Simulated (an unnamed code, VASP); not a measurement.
**BaTe: VASP beside the unnamed code**

File POSCAR:

```
BaTe
1.0
    0.0000000000      3.5333383813      3.5333383813
    3.5333383813      0.0000000000      3.5333383813
    3.5333383813      3.5333383813      0.0000000000
Ba Te
1 1
Direct
    0.5000000000      0.5000000000      0.5000000000
    0.0000000000      0.0000000000      0.0000000000
```

Contents of INCAR.step1:

```
PREC     = Accurate       # precision mode
ENCUT    = 520            # plane-wave cutoff, eV
EDIFF    = 1E-5           # SCF threshold, eV
ISMEAR   = 0              # smearing method
SIGMA    = 0.02           # smearing width, eV
LREAL    = False          # projectors in reciprocal space
LASPH    = True           # aspherical terms in the spheres
NELM     = 80             # most SCF steps
ALGO     = Normal         # electronic algorithm
ISIF     = 2              # what is computed and relaxed
LWAVE    = True           # write WAVECAR
LCHARG   = False          # write CHGCAR
GGA      = PE             # functional
NBANDS   = 15             # bands
```

File INCAR.step2:

```
PREC     = Accurate       # precision mode
ENCUT    = 520            # plane-wave cutoff, eV
EDIFF    = 1E-6           # SCF threshold, eV
ISMEAR   = 0              # smearing method
SIGMA    = 0.02           # smearing width, eV
LREAL    = False          # projectors in reciprocal space
LASPH    = True           # aspherical terms in the spheres
NELM     = 80             # most SCF steps
ALGO     = Normal         # electronic algorithm
ISIF     = 2              # what is computed and relaxed
LWAVE    = False          # write WAVECAR
LCHARG   = False          # write CHGCAR
GGA      = PE             # functional
LHFCALC  = True           # exact exchange
HFSCREEN = 0.2079         # screening, 1/A
PRECFOCK = Normal       
ISTART   = 1            
NBANDS   = 15             # bands
```

The input KPOINTS:

```
Automatic mesh
0
Gamma
  4 4 4
```

Input for the unnamed code:

```yaml
crystal:
  lattice:
    - [0.0, 3.5333383813, 3.5333383813]
    - [3.5333383813, 0.0, 3.5333383813]
    - [3.5333383813, 3.5333383813, 0.0]
  atoms:
    - { symbol: Ba, position: [0.5, 0.5, 0.5] }
    - { symbol: Te, position: [0.0, 0.0, 0.0] }
basis:
  ecutwfc: 420
kpoints:
  mp_grid: { grid: [4, 4, 4] }
  band_path:
    path:
      - [[0.0, 0.0, 0.0], [0.5, 0.0, 0.5], [0.625, 0.25, 0.625]]
      - [[0.375, 0.375, 0.75], [0.0, 0.0, 0.0], [0.5, 0.5, 0.5], [0.5, 0.25, 0.75], [0.5, 0.0, 0.5]]
    npoints: 4
hamiltonian:
  xc: hse06
scf:
  occupations: { method: gaussian, width: 0.02 }
output:
  forces: true
  stress: true
  eigenvalues: true
  populations: true
  dos: { projected: true, de: 0.02 }
  bader: false
```

Alike in both runs: task single point; functional HSE06; k mesh 4 × 4 × 4; occupations gaussian, width 0.02 eV; no spin polarisation.

```csv
,VASP,unnamed code
version,VASP 6.6.1,unnamed code
potentials or method,"VASP PAW PBE potentials, release 64 (Ba_sv, Te)","scalar-relativistic, plane waves, PAW"
plane-wave cutoff (eV),520,420
valence electrons in the cell,16,26
```

VASP gave:

```
gap on the k mesh at the Fermi level (eV) : 2.30
least direct gap on the mesh (eV)         : 2.73
pressure (GPa)                            : 0.0
```

Problem. What did the unnamed code give for the same quantities?

Solution. gap on the k mesh at the Fermi level (eV): 2.35; least direct gap on the mesh (eV): 2.75; pressure (GPa): -0.2.

VASP's potentials hold 16 valence electrons a cell and the unnamed code's 26, so a difference there can come from the potentials and not from the codes. The unnamed code's warnings: stress exchange threshold loose, stress scf threshold loose.

Spin-orbit coupling is off throughout.

Cost of the runs:

- unnamed code: 275 s of wall time on 1 thread of an Intel Xeon Platinum 8259CL (Skylake/Cascade Lake), started by `dft run input.yaml --threads 1 --pin off --max-ram 2560MiB --backend cpu --events-out ev --progress --plain --runs-dir out`.

Each time is that of a single run on a shared host, so it is rough. A time includes anything else that the run computed. The unnamed code was a development build. These times show the scale of the cost.
